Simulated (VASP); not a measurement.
Wanted: the native input for a VASP 6.6.1 run.

* Task: electric field gradients
* Functional: PBE
* Potentials or basis: VASP PAW PBE potentials, release 64 (Hf_pv)
* Cutoff: 520 eV
* k mesh: 16 × 16 × 16
* Occupations: fermi-dirac, width 0.08 eV
* Spin: no spin polarisation
* Dipole correction: no
* Further INCAR settings: ALGO = Normal; EDIFF = 1e-08; NBANDS = 11

The structure of Hf lies in POSCAR:

```
Hf
1.0
   -1.7870523684      1.7870523684      1.7469948518
    1.7870523684     -1.7870523684      1.7469948518
    1.7870523684      1.7870523684     -1.7469948518
Hf
1
Direct
    0.0000000000      0.0000000000      0.0000000000
```

This cell differs from its parent crystal: z stretched by -1.5 % at fixed volume.

The input as run:

INCAR

```
PREC = Accurate
ENCUT = 520
EDIFF = 1E-8
ISMEAR = -1
SIGMA = 0.08
LREAL = F
LASPH = T
NELM = 60
ALGO = Normal
ISIF = 2
LWAVE = F
LCHARG = F
GGA = PE
LEFG = T
NBANDS = 11
```

KPOINTS

```
regular mesh
0
Gamma
  16 16 16
```

Potentials or basis: VASP PAW PBE potentials, release 64 (Hf_pv).

The run is started by

```console
$ cat potpaw_PBE.64/Hf_pv/POTCAR > POTCAR
$ mpirun -np 1 vasp_std > vasp.out
```

Results of the run:

| Property | Result |
| --- | --- |
| Pressure | -0.3 GPa |
| Band gap on the k mesh | zero (band 5 reaches 6.10 eV, above the bottom of band 6 at 3.85 eV) |

Caveat: without QUAD_EFG the Cq values of the log hold for a quadrupole moment of 1 mb, not for the nuclei; spin-orbit coupling is left out, which moves the levels of the heavy elements.

Run time: 88 s on 1 thread of Intel Xeon 6975P-C, with other jobs on the host, peak memory 0.21 GiB.
